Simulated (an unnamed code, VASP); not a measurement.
## ScAl3N4: VASP beside the unnamed code

```
CELL_PARAMETERS angstrom
-3.20579 0.00000 0.00000
0.00000 5.59937 0.00031
1.60289 -2.79996 -5.05691
ATOMIC_POSITIONS crystal
Sc 0.00552 0.33587 0.01104
Al 0.50004 0.83658 0.00007
Al 0.75334 0.41628 0.50667
Al 0.24563 0.91669 0.49127
N 0.79996 0.13052 0.59991
N 0.30602 0.64290 0.61203
N 0.56814 0.21305 0.13629
N 0.05736 0.74410 0.11472
```

Alike in both runs: functional r2SCAN; k mesh 6 × 6 × 6; occupations gaussian, width 0.1 eV; no spin polarisation.

The unnamed code relaxed the structure, and its values are those at the end. VASP's run is a single point on that final structure, the one shown.

|  | VASP | unnamed code |
| --- | --- | --- |
| version | VASP 6.6.1 | unnamed code |
| potentials or method | VASP PAW PBE potentials, release 64 (Sc_sv, Al, N) | scalar-relativistic, plane waves, PAW |
| plane-wave cutoff (eV) | 520 | 600 |
| valence electrons in the cell | 40 | 40 |

|  | VASP | unnamed code | unnamed code less VASP |
| --- | --- | --- | --- |
| gap on the k mesh at the Fermi level (eV) | 4.28 | 4.25 | -0.032 |
| least direct gap on the mesh (eV) | 4.43 | 4.39 | -0.041 |
| pressure (GPa) | 0.1 | 0.0 | -0.15 |
| rms of the force components (eV/Å) | 0.035 | 0.006 | -0.0292 |

VASP's potentials were made for PBE, not for r2SCAN.

Time and hardware:

- unnamed code: 14 s of wall time on 8 threads of an AMD EPYC 9R45 (Zen 5), started by `dft run input.yaml --threads 8 --pin off --max-ram 22528MiB --backend cpu --events-out ev --progress --plain --runs-dir out`.

Each run was timed once on a host shared with other jobs, which can slow it. The unnamed code's time covers its whole relaxation, of 6 steps. The unnamed code was a development build. These times show the scale of the cost.
